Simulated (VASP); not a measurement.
# MgSe (Fm-3m) in VASP: further runs

Aim: see how the results for MgSe move with the level of theory and the settings. Levels: PBEsol, PBE, r2SCAN. Tasks: single point.

Program: VASP 6.6.1. These are calculated values, not measurements. Logs are shortened: lines on timing, memory, paths and dates and some standing lists are left out, and cuts for length are marked.

### Step 1. The cell of the first run

Symmetry: Fm-3m, No. 225, cubic system. Conventional cell: a = 5.467 Å, b = 5.467 Å, c = 5.467 Å, α = 90.00°, β = 90.00°, γ = 90.00°. Mg (site symmetry m-3m) has 6 Se at 2.73 Å within 3.6 Å. Within 3.6 Å of Se (site symmetry m-3m) lie 6 Mg at 2.73 Å.

### Step 2. Single point, PBEsol

The input, INCAR:

```
SYSTEM = MgSe
PREC = Accurate ; ENCUT = 600
EDIFF = 1E-6 ; ISMEAR = -1
SIGMA = 0.01 ; LREAL = .FALSE.
LASPH = .TRUE. ; NELM = 120
ALGO = Normal ; ISIF = 2
LWAVE = .FALSE. ; LCHARG = .FALSE.
GGA = PS ; NBANDS = 11
GGA_COMPAT = .FALSE.
```

The input, KPOINTS:

```
regular mesh
0
G
  10 10 10
  0 0 0
```

The input, POSCAR:

```
MgSe
1.0
    0.0000000000      2.7337235204      2.7337235204
    2.7337235204      0.0000000000      2.7337235204
    2.7337235204      2.7337235204      0.0000000000
Mg Se
1 1
Direct
    0.0000000000      0.0000000000      0.0000000000
    0.5000000000      0.5000000000      0.5000000000
```

Potentials or basis: VASP PAW PBE potentials, release 64 (Mg, Se).

Command:

```bash
cat potpaw_PBE.64/Mg/POTCAR potpaw_PBE.64/Se/POTCAR > POTCAR
mpirun -np 1 vasp_std > vasp.out
```

OUTCAR:

```text
SYSTEM = MgSe
   PREC = Accurate
   ENCUT = 600
   EDIFF = 1E-6
   ISMEAR = -1
   LREAL = .FALSE.
   LASPH = .TRUE.
   NELM = 120
   ISIF = 2
   GGA = PS

 ion  position               nearest neighbor table
   1  0.000  0.000  0.000-   2 2.73   2 2.73   2 2.73   2 2.73   2 2.73   2 2.73
   2  0.500  0.500  0.500-   1 2.73   1 2.73   1 2.73   1 2.73   1 2.73   1 2.73

  LATTYP: Found a face centered cubic cell.
 ALAT       =     5.4674470408

  Lattice vectors:

 A1 = (   0.0000000000,   2.7337235204,   2.7337235204)
 A2 = (   2.7337235204,   0.0000000000,   2.7337235204)
 A3 = (   2.7337235204,   2.7337235204,   0.0000000000)

Analysis of symmetry for initial positions (statically):
=====================================================================
 Subroutine PRICEL returns:
 Original cell was already a primitive cell.

 Routine SETGRP: Setting up the symmetry group for a
 face centered cubic supercell.

 Subroutine GETGRP returns: Found 48 space group operations
 (whereof 48 operations were pure point group operations)
 out of a pool of 48 trial point group operations.

The static configuration has the point symmetry O_h .

Analysis of symmetry for dynamics (positions and initial velocities):
=====================================================================
 Subroutine PRICEL returns:
 Original cell was already a primitive cell.

 Routine SETGRP: Setting up the symmetry group for a
 face centered cubic supercell.

 Subroutine GETGRP returns: Found 48 space group operations
 (whereof 48 operations were pure point group operations)
 out of a pool of 48 trial point group operations.

The dynamic configuration has the point symmetry O_h .

 Subroutine INISYM returns: Found 48 space group operations
 (whereof 48 operations are pure point group operations),
 and found     1 'primitive' translations

----------------------------------------------------------------------------------------

                                     Primitive cell

  volume of cell :      40.8596

  direct lattice vectors                    reciprocal lattice vectors
     0.000000000  2.733723520  2.733723520    -0.182900720  0.182900720  0.182900720
     2.733723520  0.000000000  2.733723520     0.182900720 -0.182900720  0.182900720
     2.733723520  2.733723520  0.000000000     0.182900720  0.182900720 -0.182900720

  length of vectors
     3.866068878  3.866068878  3.866068878     0.316793340  0.316793340  0.316793340

[... 86 lines left out ...]
   ISIF   =      2    stress and relaxation
   ISYM   =      2    0-nonsym 1-usesym 2-fastsym
   POTIM  = 0.5000    time-step for ionic-motion
   TEBEG  =    0.0;   TEEND  =   0.0 temperature during run
   PSTRESS=    0.0 pullay stress
   NELECT =       8.0000    total number of electrons
   NUPDOWN=      -1.0000    fix difference up-down
   EMIN   =  10.00;   EMAX   =-10.00  energy-range for DOS
   EFERMI =   0.00;   METHOD = LEGACY
   ISMEAR =    -1;   SIGMA  =   0.01  broadening in eV -4-tet -1-fermi 0-gaus
   EFERMI_NEDOS =   21; number of points for ismear=-14 and -15
   IALGO  =     38    algorithm
   IMIX   =      4    mixing-type and parameters
     AMIX     =   0.40;   BMIX     =  1.00
     AMIX_MAG =   1.60;   BMIX_MAG =  1.00
  volume/ion in A,a.u.               =      20.43       137.87
  Fermi-wavevector in a.u.,A,eV,Ry     =   0.950620  1.796411 12.295288  0.903678
  Thomas-Fermi vector in A             =   2.079014
   LORBIT       =      0    0 simple, 1 ext, 2 COOP (PROOUT), +10 PAW based schemes
   GGA     = PS    functional components
   LHFCALC =     F    Hartree Fock is set to
   AEXX    =    0.0000 exact exchange contribution
   IVDW    =     0    specifies the selected vdW correction
   LEPSILON=     F    determine dielectric tensor
   LRPA    =     F    only Hartree local field effects (RPA)
 non-spin polarized calculation
  energy-cutoff  :      600.00
  volume of cell :       40.86
 maximum number of plane-waves:      1387
   NGX = 15   NGY = 15   NGZ = 15

 number of electron       8.0000000 magnetization

 Free energy of the ion-electron system (eV)
  ---------------------------------------------------
  ext. energy  EPLUGINS =         0.00000000
  ---------------------------------------------------
  free energy    TOTEN  =        -8.10577863 eV

  energy without entropy =       -8.10577863  energy(sigma->0) =       -8.10577863

 E-fermi :   3.3375     XC(G=0):  -9.5836

 val. band max:        3.0672138072   @ k =   0.0000   0.0000   0.0000
 cond. band min:       4.8152065250   @ k =   0.5000   0.5000   0.0000
 fundamental gap:      1.7479927178
 Fermi energy:         3.3374687616

 k-point     1 :       0.0000    0.0000    0.0000
  band No.  band energies     occupation
      1      -9.8541      2.00000
      2       3.0672      2.00000
      3       3.0672      2.00000
      4       3.0672      2.00000
      5       5.5079      0.00000
      6      10.4030      0.00000
      7      10.4030      0.00000
      8      10.4030      0.00000
      9      12.9920      0.00000
     10      12.9920      0.00000
     11      13.8489      0.00000
[... 309 lines left out ...]
 k-point    24 :       0.4000    0.3000    0.0000
  band No.  band energies     occupation
      1      -8.7556      2.00000
      2      -0.6731      2.00000
      3       1.3303      2.00000
      4       1.6190      2.00000
      5       5.9948      0.00000
      6       7.7385      0.00000
      7      11.7763      0.00000
      8      12.8124      0.00000
      9      14.2201      0.00000
     10      15.8888      0.00000
     11      17.9331      0.00000

 [... further k-points ...]

------------------------ aborting loop because EDIFF is reached ----------------------------------------

  FORCE on cell =-STRESS in cart. coord.  units (eV):
  Direction    XX          YY          ZZ          XY          YZ          ZX
  --------------------------------------------------------------------------------------
  -------------------------------------------------------------------------------------
  Total       -0.1735670     -0.1735670     -0.1735670     -0.0000000     -0.0000000     -0.0000000
  in kB       -6.8058756     -6.8058756     -6.8058756     -0.0000000     -0.0000000     -0.0000000
  external PRESSURE =      -6.8058756 kB  Pullay stress =       0.0000000 kB

 VOLUME and BASIS-vectors are now :
 -----------------------------------------------------------------------------
  energy-cutoff  :      600.00
  volume of cell :       40.86
      direct lattice vectors                 reciprocal lattice vectors
     0.000000000  2.733723520  2.733723520    -0.182900720  0.182900720  0.182900720
     2.733723520  0.000000000  2.733723520     0.182900720 -0.182900720  0.182900720
     2.733723520  2.733723520  0.000000000     0.182900720  0.182900720 -0.182900720

 POSITION                                       TOTAL-FORCE (eV/Angst)
 -----------------------------------------------------------------------------------
      0.00000      0.00000      0.00000        -0.000000      0.000000      0.000000
      2.73372      2.73372      2.73372         0.000000     -0.000000     -0.000000
 -----------------------------------------------------------------------------------
    total drift:                               -0.000000     -0.000000      0.000000

  FREE ENERGIE OF THE ION-ELECTRON SYSTEM (eV)
  ---------------------------------------------------
  free  energy   TOTEN  =        -8.1057786282 eV

  energy  without entropy=       -8.1057786282  energy(sigma->0) =       -8.10577863
```

stdout:

```text
POSCAR found type information on POSCAR MgSe
 POSCAR found :  2 types and       2 ions
 scaLAPACK will be used
 -----------------------------------------------------------------------------
|                                                                             |
|                                                                             |
|     You enforced a specific xc type in the INCAR file but a different       |
|     I HOPE YOU KNOW WHAT YOU ARE DOING!                                     |
|                                                                             |
 -----------------------------------------------------------------------------

 LDA part: xc-table for (Slater+PW92), standard interpolation
 POSCAR, INCAR and KPOINTS ok, starting setup
 FFT: planning ... GRIDC
 FFT: planning ... GRID_SOFT
 FFT: planning ... GRID
 WAVECAR not read
 entering main loop
```

It took 18 s on 1 thread of Intel Xeon 8259CL, shared host; peak memory 0.19 GiB.

What came out:

| Property | Result |
| --- | --- |
| Free energy | -8.1058 eV |
| Pressure | -0.7 GPa |
| Band gap on the k mesh | 1.75 eV (least direct gap 2.44 eV) |

Caveat: the PAW data sets were made with another functional, which shifts forces and pressure a little. A k mesh can miss the band edges.

### Step 3. Single point, PBE

The input, INCAR:

```
ALGO = Normal
EDIFF = 1E-6
ENCUT = 600
GGA = PE
GGA_COMPAT = False
ISIF = 2
ISMEAR = -1
LASPH = True
LCHARG = False
LREAL = False
LWAVE = False
NBANDS = 11
NELM = 120
PREC = Accurate
SIGMA = 0.01
```

The input, KPOINTS:

```
k-points
0
Gamma
  10 10 10
```

POSCAR is that of step 2.

Potentials or basis: VASP PAW PBE potentials, release 64 (Mg, Se).

Command:

```bash
cat potpaw_PBE.64/Mg/POTCAR potpaw_PBE.64/Se/POTCAR > POTCAR
mpirun -np 1 vasp_std > vasp.out
```

OUTCAR:

```text
EDIFF = 1E-6
   ENCUT = 600
   GGA = PE
   ISIF = 2
   ISMEAR = -1
   LASPH = True
   LREAL = False
   NELM = 120
   PREC = Accurate

 ion  position               nearest neighbor table
   1  0.000  0.000  0.000-   2 2.73   2 2.73   2 2.73   2 2.73   2 2.73   2 2.73
   2  0.500  0.500  0.500-   1 2.73   1 2.73   1 2.73   1 2.73   1 2.73   1 2.73

  LATTYP: Found a face centered cubic cell.
 ALAT       =     5.4674470408

  Lattice vectors:

 A1 = (   0.0000000000,   2.7337235204,   2.7337235204)
 A2 = (   2.7337235204,   0.0000000000,   2.7337235204)
 A3 = (   2.7337235204,   2.7337235204,   0.0000000000)

Analysis of symmetry for initial positions (statically):
=====================================================================
 Subroutine PRICEL returns:
 Original cell was already a primitive cell.

 Routine SETGRP: Setting up the symmetry group for a
 face centered cubic supercell.

 Subroutine GETGRP returns: Found 48 space group operations
 (whereof 48 operations were pure point group operations)
 out of a pool of 48 trial point group operations.

The static configuration has the point symmetry O_h .

Analysis of symmetry for dynamics (positions and initial velocities):
=====================================================================
 Subroutine PRICEL returns:
 Original cell was already a primitive cell.

 Routine SETGRP: Setting up the symmetry group for a
 face centered cubic supercell.

 Subroutine GETGRP returns: Found 48 space group operations
 (whereof 48 operations were pure point group operations)
 out of a pool of 48 trial point group operations.

The dynamic configuration has the point symmetry O_h .

 Subroutine INISYM returns: Found 48 space group operations
 (whereof 48 operations are pure point group operations),
 and found     1 'primitive' translations

----------------------------------------------------------------------------------------

[... 117 lines left out ...]
   GGA     = PE    functional components
   LHFCALC =     F    Hartree Fock is set to
   AEXX    =    0.0000 exact exchange contribution
   IVDW    =     0    specifies the selected vdW correction
   LEPSILON=     F    determine dielectric tensor
   LRPA    =     F    only Hartree local field effects (RPA)
 non-spin polarized calculation
  energy-cutoff  :      600.00
  volume of cell :       40.86
 maximum number of plane-waves:      1387
   NGX = 15   NGY = 15   NGZ = 15

 number of electron       8.0000000 magnetization

 Free energy of the ion-electron system (eV)
  ---------------------------------------------------
  ext. energy  EPLUGINS =         0.00000000
  ---------------------------------------------------
  free energy    TOTEN  =        -7.48766033 eV

  energy without entropy =       -7.48766033  energy(sigma->0) =       -7.48766033

 E-fermi :   3.3350     XC(G=0):  -9.4533

 val. band max:        3.1517151961   @ k =   0.0000   0.0000   0.0000
 cond. band min:       4.9388642668   @ k =   0.5000   0.5000   0.0000
 fundamental gap:      1.7871490707
 Fermi energy:         3.3349895552

 k-point     1 :       0.0000    0.0000    0.0000
  band No.  band energies     occupation
      1      -9.7426      2.00000
      2       3.1517      2.00000
      3       3.1517      2.00000
      4       3.1517      2.00000
      5       5.6885      0.00000
      6      10.5668      0.00000
      7      10.5668      0.00000
      8      10.5668      0.00000
      9      13.1056      0.00000
     10      13.1056      0.00000
     11      14.1197      0.00000
[... 309 lines left out ...]
 k-point    24 :       0.4000    0.3000    0.0000
  band No.  band energies     occupation
      1      -8.6512      2.00000
      2      -0.5462      2.00000
      3       1.4364      2.00000
      4       1.7194      2.00000
      5       6.1209      0.00000
      6       7.9353      0.00000
      7      11.9518      0.00000
      8      12.9462      0.00000
      9      14.3719      0.00000
     10      16.0057      0.00000
     11      18.0925      0.00000

 [... further k-points ...]

------------------------ aborting loop because EDIFF is reached ----------------------------------------

  FORCE on cell =-STRESS in cart. coord.  units (eV):
  Direction    XX          YY          ZZ          XY          YZ          ZX
  --------------------------------------------------------------------------------------
  -------------------------------------------------------------------------------------
  Total        0.3293986      0.3293986      0.3293986      0.0000000      0.0000000     -0.0000000
  in kB       12.9163149     12.9163149     12.9163149      0.0000000      0.0000000     -0.0000000
  external PRESSURE =      12.9163149 kB  Pullay stress =       0.0000000 kB

 VOLUME and BASIS-vectors are now :
 -----------------------------------------------------------------------------
  energy-cutoff  :      600.00
  volume of cell :       40.86
      direct lattice vectors                 reciprocal lattice vectors
     0.000000000  2.733723520  2.733723520    -0.182900720  0.182900720  0.182900720
     2.733723520  0.000000000  2.733723520     0.182900720 -0.182900720  0.182900720
     2.733723520  2.733723520  0.000000000     0.182900720  0.182900720 -0.182900720

 POSITION                                       TOTAL-FORCE (eV/Angst)
 -----------------------------------------------------------------------------------
      0.00000      0.00000      0.00000         0.000000     -0.000000      0.000000
      2.73372      2.73372      2.73372         0.000000      0.000000      0.000000
 -----------------------------------------------------------------------------------
    total drift:                               -0.000000     -0.000000      0.000000

  FREE ENERGIE OF THE ION-ELECTRON SYSTEM (eV)
  ---------------------------------------------------
  free  energy   TOTEN  =        -7.4876603323 eV

  energy  without entropy=       -7.4876603323  energy(sigma->0) =       -7.48766033
```

OSZICAR:

```text
N       E                     dE             d eps       ncg     rms          rms(c)
DAV:   1     0.264981920650E+02    0.26498E+02   -0.36606E+03  1058   0.656E+02
DAV:   2    -0.606501932512E+01   -0.32563E+02   -0.31039E+02  1274   0.100E+02
DAV:   3    -0.778123900893E+01   -0.17162E+01   -0.17135E+01  1254   0.250E+01
DAV:   4    -0.779056923312E+01   -0.93302E-02   -0.93296E-02  1190   0.217E+00
DAV:   5    -0.779062597628E+01   -0.56743E-04   -0.56743E-04  1226   0.167E-01    0.297E+00
DAV:   6    -0.753076032435E+01    0.25987E+00   -0.45687E-01  1124   0.253E+00    0.188E+00
DAV:   7    -0.748819798132E+01    0.42562E-01   -0.20731E-01  1208   0.183E+00    0.942E-01
DAV:   8    -0.748775744854E+01    0.44053E-03   -0.10019E-02  1142   0.530E-01    0.256E-01
DAV:   9    -0.748765246214E+01    0.10499E-03   -0.31086E-04  1151   0.933E-02    0.119E-01
DAV:  10    -0.748766343483E+01   -0.10973E-04   -0.14193E-04  1175   0.511E-02    0.247E-02
DAV:  11    -0.748766012115E+01    0.33137E-05   -0.19934E-05  1193   0.179E-02    0.582E-03
DAV:  12    -0.748766033230E+01   -0.21115E-06   -0.67507E-07   670   0.488E-03
   1 F= -.74876603E+01 E0= -.74876603E+01  d E =-.138029E-10
```

stdout:

```text
POSCAR found type information on POSCAR MgSe
 POSCAR found :  2 types and       2 ions
 scaLAPACK will be used
 LDA part: xc-table for (Slater+PW92), standard interpolation
 POSCAR, INCAR and KPOINTS ok, starting setup
 FFT: planning ... GRIDC
 FFT: planning ... GRID_SOFT
 FFT: planning ... GRID
 WAVECAR not read
 entering main loop
```

Wall time 22 s (1 thread of Intel Xeon 8259CL, shared host); peak memory 0.19 GiB.

Results:

```yaml
Free_energy: -7.4877 eV
Pressure: 1.3 GPa
Band_gap_on_the_k_mesh: 1.79 eV (least direct gap 2.54 eV)
```

Levels at points of the mesh, in eV from the valence-band top:
```tsv
k point	band 2	band 3	band 4	band 5	band 6	band 7
(0.00, 0.00, 0.00)	0.00	0.00	0.00	2.54	7.42	7.42
(0.50, 0.00, 0.00)	-4.90	-0.57	-0.57	3.82	6.09	6.09
(0.50, 0.50, 0.00)	-4.22	-1.76	-1.76	1.79	3.99	11.66
```

[end of part 1 of 2]
